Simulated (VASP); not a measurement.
# NaH (Fm-3m) in VASP: a series of runs

NaH is run at these levels: PBE, HSE06, PBE-based screened hybrid with 5 % exact exchange, PBE-based global hybrid with 5 % exact exchange, PBE-based global hybrid with 50 % exact exchange; tasks: single point.

Program: VASP 6.6.1. These are calculated values, not measurements. Logs are shortened: lines on timing, memory, paths and dates and some standing lists are left out, and cuts for length are marked.

## Step 1: The cell of the first run

The structure is cubic, space group Fm-3m (No. 225). Conventional cell: a = 4.795 Å, b = 4.795 Å, c = 4.795 Å, α = 90.00°, β = 90.00°, γ = 90.00°. Na (site symmetry m-3m) has 6 H at 2.40 Å within 3.2 Å. H (site symmetry m-3m) has 6 Na at 2.40 Å within 3.2 Å.

## Step 2: Single point, PBE

INCAR

```
SYSTEM = NaH
PREC = Accurate ; ENCUT = 520
EDIFF = 1E-7 ; ISMEAR = 0
SIGMA = 0.01 ; LREAL = .False.
LASPH = .True. ; NELM = 100
ALGO = Normal ; ISIF = 2
LWAVE = .False. ; LCHARG = .False.
GGA = PE ; NBANDS = 11
```

KPOINTS

```
Automatic mesh
0
Gamma
  6 6 6
  0 0 0
```

POSCAR

```
NaH
1.0
    0.0000000000      2.3975122917      2.3975122917
    2.3975122917      0.0000000000      2.3975122917
    2.3975122917      2.3975122917      0.0000000000
Na H
1 1
Direct
    0.0000000000      0.0000000000      0.0000000000
    0.5000000000      0.5000000000      0.5000000000
```

Potentials or basis: VASP PAW PBE potentials, release 64 (Na_pv, H).

Started as:

```bash
$ cat potpaw_PBE.64/Na_pv/POTCAR potpaw_PBE.64/H/POTCAR > POTCAR
$ mpirun -np 1 vasp_std > vasp.out
```

OUTCAR:

```text
SYSTEM = NaH
   PREC = Accurate
   ENCUT = 520
   EDIFF = 1E-7
   ISMEAR = 0
   LREAL = .False.
   LASPH = .True.
   NELM = 100
   ISIF = 2
   GGA = PE

 ion  position               nearest neighbor table
   1  0.000  0.000  0.000-
   2  0.500  0.500  0.500-

  LATTYP: Found a face centered cubic cell.
 ALAT       =     4.7950245834

  Lattice vectors:

 A1 = (   0.0000000000,   2.3975122917,   2.3975122917)
 A2 = (   2.3975122917,   0.0000000000,   2.3975122917)
 A3 = (   2.3975122917,   2.3975122917,   0.0000000000)

Analysis of symmetry for initial positions (statically):
=====================================================================
 Subroutine PRICEL returns:
 Original cell was already a primitive cell.

 Routine SETGRP: Setting up the symmetry group for a
 face centered cubic supercell.

 Subroutine GETGRP returns: Found 48 space group operations
 (whereof 48 operations were pure point group operations)
 out of a pool of 48 trial point group operations.

The static configuration has the point symmetry O_h .

Analysis of symmetry for dynamics (positions and initial velocities):
=====================================================================
 Subroutine PRICEL returns:
 Original cell was already a primitive cell.

 Routine SETGRP: Setting up the symmetry group for a
 face centered cubic supercell.

 Subroutine GETGRP returns: Found 48 space group operations
 (whereof 48 operations were pure point group operations)
 out of a pool of 48 trial point group operations.

The dynamic configuration has the point symmetry O_h .

 Subroutine INISYM returns: Found 48 space group operations
 (whereof 48 operations are pure point group operations),
 and found     1 'primitive' translations

----------------------------------------------------------------------------------------

                                     Primitive cell

  volume of cell :      27.5621

  direct lattice vectors                    reciprocal lattice vectors
     0.000000000  2.397512292  2.397512292    -0.208549504  0.208549504  0.208549504
     2.397512292  0.000000000  2.397512292     0.208549504 -0.208549504  0.208549504
     2.397512292  2.397512292  0.000000000     0.208549504  0.208549504 -0.208549504

  length of vectors
     3.390594399  3.390594399  3.390594399     0.361218337  0.361218337  0.361218337

  position of ions in fractional coordinates (direct lattice)
     0.000000000  0.000000000  0.000000000
     0.500000000  0.500000000  0.500000000

  ion indices of the primitive-cell ions
   primitive index   ion index
                 1           1
                 2           2

----------------------------------------------------------------------------------------

 KPOINTS: Automatic mesh

Automatic generation of k-mesh.
 Grid dimensions read from file:
 generate k-points for:    6    6    6

 Generating k-lattice:

  Cartesian coordinates                     Fractional coordinates (reciprocal lattice)
    -0.034758251  0.034758251  0.034758251     0.166666667  0.000000000  0.000000000
     0.034758251 -0.034758251  0.034758251     0.000000000  0.166666667  0.000000000
     0.034758251  0.034758251 -0.034758251     0.000000000  0.000000000  0.166666667

  Length of vectors
     0.060203056  0.060203056  0.060203056

  Shift w.r.t. Gamma in fractional coordinates (k-lattice)
     0.000000000  0.000000000  0.000000000

 Subroutine IBZKPT returns following result:
 ===========================================

 Found     16 irreducible k-points:

 Following reciprocal coordinates:
            Coordinates               Weight
  0.000000  0.000000  0.000000      1.000000
  0.166667  0.000000  0.000000      8.000000
  0.333333  0.000000  0.000000      8.000000
  0.500000  0.000000  0.000000      4.000000
  0.166667  0.166667  0.000000      6.000000
  0.333333  0.166667  0.000000     24.000000
[... 8 lines left out ...]
 -0.333333  0.333333  0.166667     24.000000
 -0.333333  0.500000  0.166667     12.000000
   k-points           NKPTS =     16   k-points in BZ     NKDIM =     16   number of bands    NBANDS=     11
   number of dos      NEDOS =    301   number of ions     NIONS =      2
   total plane-waves  NPLWV =  21952
   dimension x,y,z NGX =    28 NGY =   28 NGZ =   28
   dimension x,y,z NGXF=    56 NGYF=   56 NGZF=   56
   ions per type =               1   1
   NGX,Y,Z   is equivalent  to a cutoff of  13.73, 13.73, 13.73 a.u.
   NGXF,Y,Z  is equivalent  to a cutoff of  27.46, 27.46, 27.46 a.u.
 SYSTEM =  NaH
   PREC   = accura    normal or accurate (medium, high low for compatibility)
   ISTART =      0    job   : 0-new  1-cont  2-samecut
   ICHARG =      2    charge: 1-file 2-atom 10-const
   ISPIN  =      1    spin polarized calculation?
   LNONCOLLINEAR =      F non collinear calculations
   LSORBIT =      F    spin-orbit coupling
   LASPH  =      T    aspherical Exc in radial PAW
   ENCUT  =  520.0 eV  38.22 Ry    6.18 a.u.   6.30  6.30  6.30*2*pi/ulx,y,z
   NELM   =    100;   NELMIN=  2; NELMDL= -5     # of ELM steps
   EDIFF  = 0.1E-06   stopping-criterion for ELM
   LREAL  =      F    real-space projection
   EDIFFG = 0.1E-05   stopping-criterion for IOM
   NSW    =      0    number of steps for IOM
   IBRION =     -1    ionic relax: 0-MD 1-quasi-New 2-CG
   NFREE  =      0    steps in history (QN), initial steepest desc. (CG)
   ISIF   =      2    stress and relaxation
   ISYM   =      2    0-nonsym 1-usesym 2-fastsym
   POTIM  = 0.5000    time-step for ionic-motion
   TEBEG  =    0.0;   TEEND  =   0.0 temperature during run
   PSTRESS=    0.0 pullay stress
   NELECT =       8.0000    total number of electrons
   NUPDOWN=      -1.0000    fix difference up-down
   EMIN   =  10.00;   EMAX   =-10.00  energy-range for DOS
   EFERMI =   0.00;   METHOD = LEGACY
   ISMEAR =     0;   SIGMA  =   0.01  broadening in eV -4-tet -1-fermi 0-gaus
   EFERMI_NEDOS =   21; number of points for ismear=-14 and -15
   IALGO  =     38    algorithm
   IMIX   =      4    mixing-type and parameters
     AMIX     =   0.40;   BMIX     =  1.00
     AMIX_MAG =   1.60;   BMIX_MAG =  1.00
  volume/ion in A,a.u.               =      13.78        93.00
  Fermi-wavevector in a.u.,A,eV,Ry     =   1.083929  2.048328 15.985500  1.174901
  Thomas-Fermi vector in A             =   2.220006
   LORBIT       =      0    0 simple, 1 ext, 2 COOP (PROOUT), +10 PAW based schemes
   GGA     = PE    functional components
   LHFCALC =     F    Hartree Fock is set to
   AEXX    =    0.0000 exact exchange contribution
   IVDW    =     0    specifies the selected vdW correction
   LEPSILON=     F    determine dielectric tensor
   LRPA    =     F    only Hartree local field effects (RPA)
 non-spin polarized calculation
 Gauss-broadening in eV      SIGMA  =   0.01
  energy-cutoff  :      520.00
  volume of cell :       27.56
 maximum number of plane-waves:       754
 NGX is ok and might be reduce to    28

 number of electron       7.9999992 magnetization

 Free energy of the ion-electron system (eV)
  ---------------------------------------------------
  ext. energy  EPLUGINS =         0.00000000
  ---------------------------------------------------
  free energy    TOTEN  =        -5.08640471 eV

  energy without entropy =       -5.08640471  energy(sigma->0) =       -5.08640471

 E-fermi :  -1.0215     XC(G=0):  -7.8486

 val. band max:       -1.0857676015   @ k =  -0.3333   0.5000   0.1667
 cond. band min:       2.7610145188   @ k =   0.5000   0.0000   0.0000
 fundamental gap:      3.8467821203
 Fermi energy:        -1.0214958874

 k-point     1 :       0.0000    0.0000    0.0000
  band No.  band energies     occupation
      1     -23.1000      2.00000
      2     -23.1000      2.00000
      3     -23.1000      2.00000
      4      -4.7222      2.00000
      5       9.5872      0.00000
      6      14.7385      0.00000
      7      14.7385      0.00000
      8      14.7385      0.00000
      9      15.6542      0.00000
     10      15.6542      0.00000
     11      15.6542      0.00000

 k-point     2 :       0.1667    0.0000    0.0000
  band No.  band energies     occupation
      1     -23.1257      2.00000
      2     -23.1031      2.00000
      3     -23.1031      2.00000
      4      -4.2407      2.00000
      5       7.9809      0.00000
      6      11.4636      0.00000
      7      13.6308      0.00000
      8      13.6308      0.00000
      9      16.8721      0.00000
     10      16.8721      0.00000
     11      17.2250      0.00000

 k-point     3 :       0.3333    0.0000    0.0000
  band No.  band energies     occupation
      1     -23.1764      2.00000
      2     -23.1091      2.00000
      3     -23.1091      2.00000
      4      -2.9553      2.00000
      5       4.6237      0.00000
      6      10.2046      0.00000
      7      12.7740      0.00000
      8      12.7740      0.00000
      9      16.0911      0.00000
     10      16.0911      0.00000
     11      18.3369      0.00000

 k-point     4 :       0.5000    0.0000    0.0000
  band No.  band energies     occupation
      1     -23.2013      2.00000
      2     -23.1122      2.00000
      3     -23.1122      2.00000
      4      -1.9061      2.00000
      5       2.7610      0.00000
      6       9.9048      0.00000
      7      12.4907      0.00000
      8      12.4907      0.00000
      9      15.5867      0.00000
     10      15.5868      0.00000
     11      18.1632      0.00000

 k-point     5 :       0.1667    0.1667    0.0000
  band No.  band energies     occupation
      1     -23.1248      2.00000
      2     -23.1086      2.00000
      3     -23.1086      2.00000
      4      -4.0870      2.00000
      5       7.9412      0.00000
      6      11.9325      0.00000
      7      12.1072      0.00000
      8      12.1072      0.00000
      9      15.7079      0.00000
     10      17.7849      0.00000
     11      19.6484      0.00000
[... 99 lines left out ...]
 k-point    13 :       0.5000    0.5000    0.0000
  band No.  band energies     occupation
      1     -23.1903      2.00000
      2     -23.1343      2.00000
      3     -23.1343      2.00000
      4      -1.2206      2.00000
      5       3.6455      0.00000
      6       9.0818      0.00000
      7       9.7800      0.00000
      8       9.7800      0.00000
      9      10.9713      0.00000
     10      23.0719      0.00000
     11      24.8590      0.00000

 k-point    14 :       0.5000    0.3333    0.1667
  band No.  band energies     occupation
      1     -23.1736      2.00000
      2     -23.1383      2.00000
      3     -23.1207      2.00000
      4      -2.0405      2.00000
      5       4.8188      0.00000
      6       6.8035      0.00000
      7       9.7795      0.00000
      8      14.6554      0.00000
      9      14.7506      0.00000
     10      17.1171      0.00000
     11      21.0467      0.00000

 k-point    15 :      -0.3333    0.3333    0.1667
  band No.  band energies     occupation
      1     -23.1761      2.00000
      2     -23.1498      2.00000
      3     -23.1263      2.00000
      4      -1.3020      2.00000
      5       4.1228      0.00000
      6       5.9165      0.00000
      7       8.9388      0.00000
      8      14.6632      0.00000
      9      15.8561      0.00000
     10      18.3086      0.00000
     11      20.2266      0.00000

 k-point    16 :      -0.3333    0.5000    0.1667
  band No.  band energies     occupation
      1     -23.1762      2.00000
      2     -23.1483      2.00000
      3     -23.1360      2.00000
      4      -1.0858      2.00000
      5       4.2679      0.00000
      6       6.1632      0.00000
      7       7.8182      0.00000
      8      14.1111      0.00000
      9      14.2860      0.00000
     10      20.0289      0.00000
     11      20.1786      0.00000

------------------------ aborting loop because EDIFF is reached ----------------------------------------

  FORCE on cell =-STRESS in cart. coord.  units (eV):
  Direction    XX          YY          ZZ          XY          YZ          ZX
  --------------------------------------------------------------------------------------
  -------------------------------------------------------------------------------------
  Total        0.0907862      0.0907862      0.0907862      0.0000000      0.0000000      0.0000000
  in kB        5.2773717      5.2773717      5.2773717      0.0000000      0.0000000      0.0000000
  external PRESSURE =       5.2773717 kB  Pullay stress =       0.0000000 kB

 VOLUME and BASIS-vectors are now :
 -----------------------------------------------------------------------------
  energy-cutoff  :      520.00
  volume of cell :       27.56
      direct lattice vectors                 reciprocal lattice vectors
     0.000000000  2.397512292  2.397512292    -0.208549504  0.208549504  0.208549504
     2.397512292  0.000000000  2.397512292     0.208549504 -0.208549504  0.208549504
     2.397512292  2.397512292  0.000000000     0.208549504  0.208549504 -0.208549504

 POSITION                                       TOTAL-FORCE (eV/Angst)
 -----------------------------------------------------------------------------------
      0.00000      0.00000      0.00000         0.000000      0.000000      0.000000
      2.39751      2.39751      2.39751         0.000000      0.000000     -0.000000
 -----------------------------------------------------------------------------------
    total drift:                               -0.000000     -0.000000     -0.000000

  FREE ENERGIE OF THE ION-ELECTRON SYSTEM (eV)
  ---------------------------------------------------
  free  energy   TOTEN  =        -5.0864047095 eV

  energy  without entropy=       -5.0864047095  energy(sigma->0) =       -5.08640471
```

Wall time 4 s (1 thread of Intel Xeon Platinum 8488C (Sapphire Rapids), shared host); peak memory 0.14 GiB.

Results:

| Item | Value |
| --- | --- |
| Free energy | -5.0864 eV |
| Pressure | 0.5 GPa |
| Band gap on the k mesh | 3.85 eV (least direct gap 4.67 eV) |

Levels at points of the mesh, in eV from the valence-band top:
| k point | band 2 | band 3 | band 4 | band 5 | band 6 | band 7 |
| --- | --- | --- | --- | --- | --- | --- |
| (0.00, 0.00, 0.00) | -22.01 | -22.01 | -3.64 | 10.67 | 15.82 | 15.82 |
| (0.50, 0.00, 0.00) | -22.03 | -22.03 | -0.82 | 3.85 | 10.99 | 13.58 |
| (0.50, 0.50, 0.00) | -22.05 | -22.05 | -0.13 | 4.73 | 10.17 | 10.87 |

Caveat: the structure was generated, so it needn't be the stable form of NaH. A k mesh can miss the band edges.

## Step 3: Single point, HSE06

POSCAR is that of step 2.

INCAR.step1

```
SYSTEM = NaH
ALGO = Normal ; EDIFF = 1E-5
ENCUT = 520 ; GGA = PE
ISIF = 2 ; ISMEAR = 0
LASPH = .True. ; LCHARG = .False.
LREAL = .False. ; LWAVE = .True.
NBANDS = 11 ; NELM = 100
PREC = Accurate ; SIGMA = 0.01
```

INCAR.step2

```
SYSTEM = NaH
ALGO = Normal ; EDIFF = 1E-7
ENCUT = 520 ; GGA = PE
HFSCREEN = 0.2079 ; ISIF = 2
ISMEAR = 0 ; ISTART = 1
LASPH = .True. ; LCHARG = .False.
LHFCALC = .True. ; LREAL = .False.
LWAVE = .False. ; NBANDS = 11
NELM = 100 ; PREC = Accurate
PRECFOCK = Normal ; SIGMA = 0.01
```

KPOINTS

```
k-points
0
Gamma
  4 4 4
  0 0 0
```

Potentials or basis: VASP PAW PBE potentials, release 64 (Na_pv, H).

Started as:

```bash
$ cat potpaw_PBE.64/Na_pv/POTCAR potpaw_PBE.64/H/POTCAR > POTCAR
$ cp INCAR.step1 INCAR
$ mpirun -np 1 vasp_std > vasp.out
$ cp INCAR.step2 INCAR
$ mpirun -np 1 vasp_std > vasp.out
```

It took 43 s on 1 thread of Intel Xeon Platinum 8488C (Sapphire Rapids), shared host; peak memory 0.24 GiB.

The run converged. Its results:

| Item | Value |
| --- | --- |
| Free energy | -5.7630 eV |
| Pressure | 0.2 GPa |
| Band gap on the k mesh | 4.85 eV (least direct gap 5.81 eV) |

Levels at points of the mesh, in eV from the valence-band top:
```csv
k point,band 1,band 2,band 3,band 4,band 5,band 6,band 7,band 8
"(0.00, 0.00, 0.00)",-24.35,-24.35,-24.35,-4.02,12.19,17.18,17.18,17.18
"(0.50, 0.00, 0.00)",-24.45,-24.36,-24.36,-0.97,4.85,12.33,14.94,14.94
"(0.50, 0.50, 0.00)",-24.43,-24.38,-24.38,-0.19,5.72,11.35,12.13,12.13
```

Caveat: the k points lie up to 0.57 Å⁻¹ apart; the structure was generated, so it needn't be the stable form of NaH; the PAW data sets were made with another functional, which shifts forces and pressure a little.

## Step 4: Single point, PBE-based screened hybrid with 5 % exact exchange

POSCAR is that of step 3.

INCAR.step1

```
PREC = Accurate ; ENCUT = 520
EDIFF = 1E-5 ; ISMEAR = 0
SIGMA = 0.01 ; LREAL = False
LASPH = True ; NELM = 80
ALGO = Normal ; ISIF = 2
LWAVE = True ; GGA = PE
NBANDS = 11
```

INCAR.step2

```
PREC = Accurate ; ENCUT = 520
EDIFF = 1E-6 ; ISMEAR = 0
SIGMA = 0.01 ; LREAL = False
LASPH = True ; NELM = 80
ALGO = Normal ; ISIF = 2
LWAVE = False ; LCHARG = True
GGA = PE ; LHFCALC = True
AEXX = 0.05 ; HFSCREEN = 0.5
PRECFOCK = Normal ; LELF = True
LVHAR = True ; ISTART = 1
NBANDS = 11
```

KPOINTS

```
Automatic mesh
0
Gamma
  4 4 4
```

Started as:

```bash
$ cat potpaw_PBE.64/Na_pv/POTCAR potpaw_PBE.64/H/POTCAR > POTCAR
$ cp INCAR.step1 INCAR
$ mpirun -np 1 vasp_std > vasp.out
$ cp INCAR.step2 INCAR
$ mpirun -np 1 vasp_std > vasp.out
```

Run time: 22 s. Hardware: 1 thread of Intel Xeon Platinum 8488C (Sapphire Rapids), shared host; peak memory 0.24 GiB.

It converged, with:

```yaml
Free_energy: -5.1562 eV
Pressure: 0.5 GPa
Band_gap_on_the_k_mesh: 3.90 eV (least direct gap 4.77 eV)
```

Levels at points of the mesh, in eV from the valence-band top:
| k point | band 1 | band 2 | band 3 | band 4 | band 5 | band 6 | band 7 | band 8 | band 9 |
| --- | --- | --- | --- | --- | --- | --- | --- | --- | --- |
| (0.00, 0.00, 0.00) | -22.47 | -22.47 | -22.47 | -3.71 | 10.79 | 15.92 | 15.92 | 15.92 | 16.85 |
| (0.50, 0.00, 0.00) | -22.57 | -22.49 | -22.49 | -0.87 | 3.90 | 11.08 | 13.67 | 13.67 | 16.78 |
| (0.50, 0.50, 0.00) | -22.56 | -22.51 | -22.51 | -0.18 | 4.78 | 10.24 | 10.95 | 10.95 | 12.16 |

Caveat: the k points lie up to 0.57 Å⁻¹ apart; the structure was generated, so it needn't be the stable form of NaH; the PAW data sets were made with another functional, which shifts forces and pressure a little.

## Step 5: Single point, PBE-based global hybrid with 5 % exact exchange

POSCAR is that of step 4.

INCAR.step1

```
  ALGO = Normal
  EDIFF = 1E-5
  ENCUT = 520
  GGA = PE
  ISIF = 2
  ISMEAR = 0
  LASPH = T
  LREAL = F
  LWAVE = T
  NBANDS = 11
  NELM = 60
  PREC = Accurate
  SIGMA = 0.01
```

INCAR.step2

```
  AEXX = 0.05
  ALGO = Normal
  EDIFF = 1E-7
  ENCUT = 520
  GGA = PE
  ISIF = 2
  ISMEAR = 0
  ISTART = 1
  LASPH = T
  LCHARG = T
  LELF = T
  LHFCALC = T
  LREAL = F
  LVHAR = T
  LWAVE = F
  NBANDS = 11
  NELM = 60
  PREC = Accurate
  PRECFOCK = Normal
  SIGMA = 0.01
```

KPOINTS

```
k-points
0
Gamma
  4 4 4
```

Started as:

```bash
$ cat potpaw_PBE.64/Na_pv/POTCAR potpaw_PBE.64/H/POTCAR > POTCAR
$ cp INCAR.step1 INCAR
$ mpirun -np 1 vasp_std > vasp.out
$ cp INCAR.step2 INCAR
$ mpirun -np 1 vasp_std > vasp.out
```

Run time: 28 s. Hardware: 1 thread of Intel Xeon Platinum 8488C (Sapphire Rapids), shared host; peak memory 0.14 GiB.

Results (log left out):

- Free energy: -5.2928 eV
- Pressure: 0.4 GPa
- Band gap on the k mesh: 4.16 eV (least direct gap 5.05 eV)

Levels at points of the mesh, in eV from the valence-band top:
```tsv
k point	band 1	band 2	band 3	band 4	band 5	band 6	band 7	band 8	band 9
(0.00, 0.00, 0.00)	-22.52	-22.52	-22.52	-3.76	11.09	16.21	16.21	16.21	17.16
(0.50, 0.00, 0.00)	-22.62	-22.53	-22.53	-0.89	4.16	11.37	13.97	13.97	17.08
(0.50, 0.50, 0.00)	-22.61	-22.55	-22.55	-0.18	5.04	10.51	11.24	11.24	12.47
```

Caveat: the k points lie up to 0.57 Å⁻¹ apart; the structure was generated, so it needn't be the stable form of NaH; the PAW data sets were made with another functional, which shifts forces and pressure a little. A k mesh can miss the band edges.

(Part 1 of 2 ends here.)
